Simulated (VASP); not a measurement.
Input of a VASP 6.6.1 run:

Contents of INCAR:

```
PREC = Accurate
ENCUT = 520
EDIFF = 1E-6
ISMEAR = -1
SIGMA = 0.1
LREAL = False
LASPH = True
NELM = 80
ALGO = Normal
ISIF = 2
LWAVE = False
LCHARG = False
GGA = PS
NBANDS = 11
```

The input KPOINTS:

```
Automatic mesh
0
Gamma
  16 16 10
```

POSCAR

```
C
1.0
    2.1150371800     -1.2070088000      0.0000000000
    2.1396028200      1.2495552000      0.0000000000
   -1.3790700000     -0.0137907000      3.5028300000
C
2
Direct
    0.8333560000      0.8333560000      0.0000930000
    0.1666440000      0.1666440000      0.9999070000
```

Potentials or basis: VASP PAW PBE potentials, release 64 (C).

Command:

```console
$ cat potpaw_PBE.64/C/POTCAR > POTCAR
$ mpirun -np 1 vasp_std > vasp.out
```

(1) What does it give for the largest force?

(2) Predict the pressure.

Answers

(1) 0.263 eV/Å.

(2) 1.7 GPa.

Caveat: this functional lacks dispersion, which binds layers or chains, so the pressure and a relaxed spacing across them are unreliable; the PAW data sets were made with another functional, which shifts forces and pressure a little.

The PBEsol single point behind this (2 atoms in its input) needed 1.9 min (wall time) on one MPI rank of virtual AMD Turin. The host was shared with other jobs, which can slow a run.
